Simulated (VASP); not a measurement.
Here is a VASP 6.6.1 calculation.

Contents of INCAR:

```
SYSTEM = B3C
PREC = Accurate
ENCUT = 600
EDIFF = 1E-6
ISMEAR = 0
SIGMA = 0.2
LREAL = .False.
LASPH = .True.
NELM = 120
ALGO = Normal
ISIF = 2
LWAVE = .False.
LCHARG = .False.
GGA = PE
NBANDS = 23
GGA_COMPAT = .False.
```

File KPOINTS:

```
regular mesh
0
Gamma
  4 4 4
  0 0 0
```

POSCAR

```
B3C
1.0
    3.7330240751      0.0000000000      0.0000000000
    0.0000000000      3.7330240751      0.0000000000
    0.0000000000      0.0000000000      3.7330240751
B C
6 2
Direct
    0.2500000000      0.0000000000      0.5000000000
    0.7500000000      0.0000000000      0.5000000000
    0.0000000000      0.5000000000      0.2500000000
    0.0000000000      0.5000000000      0.7500000000
    0.5000000000      0.7500000000      0.0000000000
    0.5000000000      0.2500000000      0.0000000000
    0.0000000000      0.0000000000      0.0000000000
    0.5000000000      0.5000000000      0.5000000000
```

Potentials or basis: VASP PAW PBE potentials, release 64 (B, C).

Launch:

```bash
$ cat potpaw_PBE.64/B/POTCAR potpaw_PBE.64/C/POTCAR > POTCAR
$ mpirun -np 1 vasp_std > vasp.out
```

(1) Predict the band gap on the k mesh.

(2) Estimate the pressure.

## Answers

(1) zero (band 13 reaches 12.36 eV, above the bottom of band 14 at 9.15 eV).

(2) -0.5 GPa.

Caveat: the k points lie up to 0.42 Å⁻¹ apart.

The PBE single point behind this (8 atoms in its input) took 14 s on one MPI rank of AMD EPYC 9R45 (Zen 5). The host was shared with other jobs, which can slow a run.
